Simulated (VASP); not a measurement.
**H: electric field gradients with PBE**

The system is H.

```xyz
1
Lattice="0.0000 1.1418 1.1418 1.1418 0.0000 1.1418 1.1418 1.1418 0.0000" Properties=species:S:1:pos:R:3 pbc="T T T"
H     0.0000    0.0000    0.0000
```

```
Program                : VASP 6.6.1
Task                   : electric field gradients
Functional             : PBE
Potentials or basis    : VASP PAW PBE potentials, release 64 (H)
Cutoff                 : 520 eV
k mesh                 : 20 × 20 × 20
Occupations            : fermi-dirac, width 0.05 eV
Spin                   : no spin polarisation
Dipole correction      : no
Further INCAR settings : ALGO = Normal; EDIFF = 1e-08; NBANDS = 6
```

```yaml
Pressure: -0.7 GPa
```

Levels at points of the mesh, in eV from the Fermi level:
| k point | band 1 | band 2 |
| --- | --- | --- |
| (0.00, 0.00, 0.00) | -16.44 | 55.23 |
| (0.50, 0.00, 0.00) | 1.02 | 9.37 |
| (0.50, 0.50, 0.00) | 7.39 | 15.91 |

It took 1.9 s on 1 thread of Intel Xeon 6975P-C (shared host), peak memory 0.1 GiB.

Caveat: without QUAD_EFG the Cq values of the log hold for a quadrupole moment of 1 mb, not for the nuclei.
